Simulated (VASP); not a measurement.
# GaAs (F-43m) in VASP: notebook, part 3 of 3

VASP 6.6.1. Earlier steps stand in the parts before.

## (4) Relaxation of cell and atoms, PBEsol

File INCAR:

```
ALGO     = Normal         # electronic algorithm
EDIFF    = 1E-6           # SCF threshold, eV
EDIFFG   = -0.001         # ionic threshold
ENCUT    = 600            # plane-wave cutoff, eV
GGA      = PS             # functional
IBRION   = 2              # ionic algorithm
ISIF     = 3              # what is computed and relaxed
ISMEAR   = 0              # smearing method
LASPH    = True           # aspherical terms in the spheres
LCHARG   = False          # write CHGCAR
LREAL    = False          # projectors in reciprocal space
LWAVE    = False          # write WAVECAR
NELM     = 60             # most SCF steps
NSW      = 80             # ionic steps
PREC     = Accurate       # precision mode
SIGMA    = 0.01           # smearing width, eV
```

File KPOINTS:

```
k-points
0
Gamma
  12 12 12
```

File POSCAR:

```
GaAs
1.0
    0.0000000000      2.8291375226      2.8291375226
    2.8291375226      0.0000000000      2.8291375226
    2.8291375226      2.8291375226      0.0000000000
Ga As
1 1
Direct
    0.0000000000      0.0000000000      0.0000000000
    0.7500000000      0.7500000000      0.7500000000
```

Potentials or basis: VASP PAW PBE potentials, release 64 (Ga_d, As).

Started as:

```console
cat potpaw_PBE.64/Ga_d/POTCAR potpaw_PBE.64/As/POTCAR > POTCAR
mpirun -np 1 vasp_std > vasp.out
```

OUTCAR:

```text
EDIFF = 1E-6
   EDIFFG = -0.001
   ENCUT = 600
   GGA = PS
   IBRION = 2
   ISIF = 3
   ISMEAR = 0
   LASPH = True
   LREAL = False
   NELM = 60
   NSW = 80
   PREC = Accurate

 ion  position               nearest neighbor table
   1  0.000  0.000  0.000-   2 2.45   2 2.45   2 2.45   2 2.45
   2  0.750  0.750  0.750-   1 2.45   1 2.45   1 2.45   1 2.45

  LATTYP: Found a face centered cubic cell.
 ALAT       =     5.6582750452

  Lattice vectors:

 A1 = (   0.0000000000,   2.8291375226,   2.8291375226)
 A2 = (   2.8291375226,   0.0000000000,   2.8291375226)
 A3 = (   2.8291375226,   2.8291375226,   0.0000000000)

Analysis of symmetry for initial positions (statically):
=====================================================================
 Subroutine PRICEL returns:
 Original cell was already a primitive cell.

 Routine SETGRP: Setting up the symmetry group for a
 face centered cubic supercell.

 Subroutine GETGRP returns: Found 24 space group operations
 (whereof 24 operations were pure point group operations)
 out of a pool of 48 trial point group operations.

The static configuration has the point symmetry T_d .

Analysis of symmetry for dynamics (positions and initial velocities):
=====================================================================
 Subroutine PRICEL returns:
 Original cell was already a primitive cell.

 Routine SETGRP: Setting up the symmetry group for a
 face centered cubic supercell.

 Subroutine GETGRP returns: Found 24 space group operations
 (whereof 24 operations were pure point group operations)
 out of a pool of 48 trial point group operations.

The dynamic configuration has the point symmetry T_d .

 Subroutine INISYM returns: Found 24 space group operations
 (whereof 24 operations are pure point group operations),
 and found     1 'primitive' translations

----------------------------------------------------------------------------------------

[... 142 lines left out ...]

------------------------ aborting loop because EDIFF is reached ----------------------------------------

  FORCE on cell =-STRESS in cart. coord.  units (eV):
  Direction    XX          YY          ZZ          XY          YZ          ZX
  --------------------------------------------------------------------------------------
  -------------------------------------------------------------------------------------
  Total        0.0477263      0.0477263      0.0477263     -0.0000000     -0.0000000     -0.0000000
  in kB        1.6884033      1.6884033      1.6884033     -0.0000000     -0.0000000     -0.0000000
  external PRESSURE =       1.6884033 kB  Pullay stress =       0.0000000 kB
[... 89 lines left out ...]
  FREE ENERGIE OF THE ION-ELECTRON SYSTEM (eV)
  ---------------------------------------------------
  free  energy   TOTEN  =        -9.0924699610 eV

  energy  without entropy=       -9.0924699610  energy(sigma->0) =       -9.09246996

[... ionic steps 4 to 16 ...]

--------------------------------------- Ionic step       17  -------------------------------------------

 number of electron      18.0000010 magnetization

------------------------ aborting loop because EDIFF is reached ----------------------------------------
[... 67 lines left out ...]
--------------------------------------- Ionic step       19  -------------------------------------------

 number of electron      18.0000010 magnetization

 Free energy of the ion-electron system (eV)
  ---------------------------------------------------
  ext. energy  EPLUGINS =         0.00000000
  ---------------------------------------------------
  free energy    TOTEN  =        -9.09246996 eV

  energy without entropy =       -9.09246996  energy(sigma->0) =       -9.09246996

 E-fermi :   3.8407     XC(G=0):  -9.7509

 val. band max:        3.7568215010   @ k =   0.0000   0.0000   0.0000
 cond. band min:       4.1761102962   @ k =   0.0000   0.0000   0.0000
 fundamental gap:      0.4192887953
 Fermi energy:         3.8406684484

 k-point     1 :       0.0000    0.0000    0.0000
  band No.  band energies     occupation
      1     -11.0076      2.00000
      2     -11.0076      2.00000
      3     -11.0076      2.00000
      4     -10.9287      2.00000
      5     -10.9287      2.00000
      6      -8.9597      2.00000
      7       3.7568      2.00000
      8       3.7568      2.00000
      9       3.7568      2.00000
     10       4.1761      0.00000
     11       7.4468      0.00000
     12       7.4468      0.00000
     13       7.4468      0.00000
[... 354 lines left out ...]
  band No.  band energies     occupation
      1     -11.0919      2.00000
      2     -10.9845      2.00000
      3     -10.9811      2.00000
      4     -10.9296      2.00000
      5     -10.9260      2.00000
      6      -7.0093      2.00000
      7      -2.7405      2.00000
      8       0.9163      2.00000
      9       2.2811      2.00000
     10       6.0388      0.00000
     11       8.2338      0.00000
     12       9.2499      0.00000
     13      11.6137      0.00000

 [... further k-points ...]
[... 5 lines left out ...]
  --------------------------------------------------------------------------------------
  -------------------------------------------------------------------------------------
  Total        0.0014644      0.0014644      0.0014644     -0.0000000     -0.0000000      0.0000000
  in kB        0.0516743      0.0516743      0.0516743     -0.0000000     -0.0000000      0.0000000
  external PRESSURE =       0.0516743 kB  Pullay stress =       0.0000000 kB
[... 17 lines left out ...]
  FREE ENERGIE OF THE ION-ELECTRON SYSTEM (eV)
  ---------------------------------------------------
  free  energy   TOTEN  =        -9.0924699634 eV

  energy  without entropy=       -9.0924699634  energy(sigma->0) =       -9.09246996

 reached required accuracy - stopping structural energy minimisation
```

OSZICAR:

```text
N       E                     dE             d eps       ncg     rms          rms(c)
DAV:   1     0.833573292685E+02    0.83357E+02   -0.98765E+03  1896   0.208E+03
DAV:   2    -0.260191673558E+01   -0.85959E+02   -0.82712E+02  2002   0.347E+02
DAV:   3    -0.917551903557E+01   -0.65736E+01   -0.65283E+01  2367   0.777E+01
[... 87 lines left out ...]
DAV:   1    -0.909246995280E+01    0.57988E-07   -0.19792E-07   936   0.926E-03    0.378E-04
DAV:   2    -0.909246995121E+01    0.15934E-08   -0.24443E-08   936   0.360E-03
  18 F= -.90924700E+01 E0= -.90924700E+01  d E =-.322118E-06
       N       E                     dE             d eps       ncg     rms          rms(c)
DAV:   1    -0.909246996999E+01   -0.17186E-07   -0.89005E-08   936   0.605E-03    0.538E-04
DAV:   2    -0.909246996344E+01    0.65479E-08   -0.14062E-08   936   0.280E-03
  19 F= -.90924700E+01 E0= -.90924700E+01  d E =-.334349E-06
```

CONTCAR:

```text
GaAs
   1.00000000000000
    -0.0000000000000000    2.8315357163597898    2.8315357163597898
     2.8315357163597898    0.0000000000000000    2.8315357163597898
     2.8315357163597898    2.8315357163597898   -0.0000000000000000
  Ga              As
     1     1
Direct
     0.0000000000000000    0.0000000000000000    0.0000000000000000
     0.7500000000000000    0.7500000000000000    0.7500000000000000

  0.00000000E+00  0.00000000E+00  0.00000000E+00
  0.00000000E+00  0.00000000E+00  0.00000000E+00
```

Wall time 1.7 min (1 thread of AMD EPYC 9R45 (Zen 5), shared host); peak memory 0.19 GiB.

Results:

```
Free energy                            : -9.0925 eV
Relaxed volume                         : 22.70 Å³/atom
Relaxed cell                           : a = 4.004 Å, b = 4.004 Å, c = 4.004 Å, α = 60.00°, β = 60.00°, γ = 60.00°
Space group after relaxing (to 0.05 Å) : F-43m (No. 216)
Energy gained by relaxing              : 0.0 meV/atom
Ionic steps                            : 19
Pressure after relaxing                : 0.0 GPa
Band gap on the k mesh                 : 0.42 eV, direct
```

Final structure:
```xyz
2
Lattice="0.0000 2.8315 2.8315 2.8315 0.0000 2.8315 2.8315 2.8315 0.0000" Properties=species:S:1:pos:R:3 pbc="T T T"
Ga    0.0000    0.0000    0.0000
As    4.2473    4.2473    4.2473
```

Levels at points of the mesh, in eV from the valence-band top:
```
           k point  band 6  band 7  band 8  band 9  band 10  band 11  band 12  band 13
(0.00, 0.00, 0.00)  -12.72    0.00    0.00    0.00     0.42     3.69     3.69     3.69
(0.50, 0.00, 0.00)  -10.95   -6.65   -1.14   -1.14     0.92     4.58     4.58     7.58
(0.50, 0.50, 0.00)  -10.22   -6.83   -2.68   -2.68     1.36     1.58    10.09    10.09
```

Caveat: the PAW data sets were made with another functional, which shifts forces and pressure a little. A k mesh can miss the band edges.

## (5) Single point, PBEsol

File INCAR:

```
SYSTEM = GaAs
PREC = Accurate ; ENCUT = 520
EDIFF = 1E-6 ; ISMEAR = 0
SIGMA = 0.05 ; LREAL = .False.
LASPH = .True. ; NELM = 100
ALGO = Normal ; ISIF = 2
LWAVE = .False. ; LCHARG = .False.
GGA = PS ; ISYM = 0
NBANDS = 26
```

File KPOINTS:

```
Automatic mesh
0
Gamma
  6 6 8
  0 0 0
```

File POSCAR:

```
GaAs
1.0
    0.0000000000     -2.8291375226     -2.8291375226
   -2.8291375226      0.0000000000     -2.8291375226
    2.8291375226      2.8291375226     -5.6582750453
Ga As
2 2
Direct
    0.0000000000      0.0000000000      0.0000000000
    0.5000000000      0.5000000000      0.5000000000
    0.3750000000      0.3750000000      0.8750000000
    0.8750000000      0.8750000000      0.3750000000
```

Started as:

```console
cat potpaw_PBE.64/Ga_d/POTCAR potpaw_PBE.64/As/POTCAR > POTCAR
mpirun -np 1 vasp_std > vasp.out
```

Run time: 2.7 min. Hardware: 1 thread of Intel Xeon Platinum 8559C (Emerald Rapids), shared host; peak memory 0.43 GiB.

It converged, with:

```
Free energy            : -18.1598 eV
Pressure               : 0.2 GPa
Band gap on the k mesh : 0.44 eV
```

Levels at points of the mesh, in eV from the valence-band top:
```tsv
k point	band 16	band 17	band 18	band 19	band 20	band 21
(0.00, 0.00, 0.00)	0.00	0.00	0.00	0.44	0.92	3.68
(0.50, 0.00, 0.00)	-3.27	-2.05	-2.05	2.11	2.11	4.64
(0.00, 0.50, 0.00)	-3.27	-2.05	-2.05	2.11	2.11	4.64
(0.50, 0.50, 0.00)	-2.69	-1.15	-1.15	0.92	1.35	1.57
(0.00, 0.00, 0.50)	-0.68	-0.68	-0.68	1.37	1.37	4.55
(0.50, 0.00, 0.50)	-2.69	-1.15	-1.15	0.92	1.35	1.57
(0.00, 0.50, 0.50)	-2.69	-1.15	-1.15	0.92	1.35	1.57
(0.50, 0.50, 0.50)	-3.27	-2.05	-2.05	2.11	2.11	4.64
```

Caveat: the PAW data sets were made with another functional, which shifts forces and pressure a little. As with any semilocal functional, this PBEsol gap is likely too small.

## (6) Overview

| task | spin | cell | k mesh | cutoff (eV) | smearing | gap on the mesh (eV) | pressure (GPa) |
| --- | --- | --- | --- | --- | --- | --- | --- |
| single point | non-collinear, zero start, SOC | a = 4.001 Å, angles 60.0°, 2 atoms | 12 × 12 × 12 | 520 | fermi-dirac 0.02 eV | - | 0.2 |
| single point | off | a = 4.002 Å, angles 60.0°, 2 atoms | 12 × 12 × 12 | 520 | gaussian 0.01 eV | 0.43 | 0.2 |
| relaxation of cell and atoms | off | relaxed from a = 4.001 Å, angles 60.0°, 2 atoms | 12 × 12 × 12 | 600 | gaussian 0.01 eV | 0.42 | 0.0 |
| single point | off | a = 4.001, b = 4.001, c = 6.930 Å, angles 73.2, 73.2, 60.0°, 4 atoms | 6 × 6 × 8 | 520 | gaussian 0.05 eV | 0.44 | 0.2 |

Alike in all rows: level PBEsol; potentials or basis VASP PAW PBE potentials, release 64 (Ga_d, As).

Caveats: the PAW data sets were made with another functional, which shifts forces and pressure a little.

Absolute energies hang on the potentials; compare differences alone.
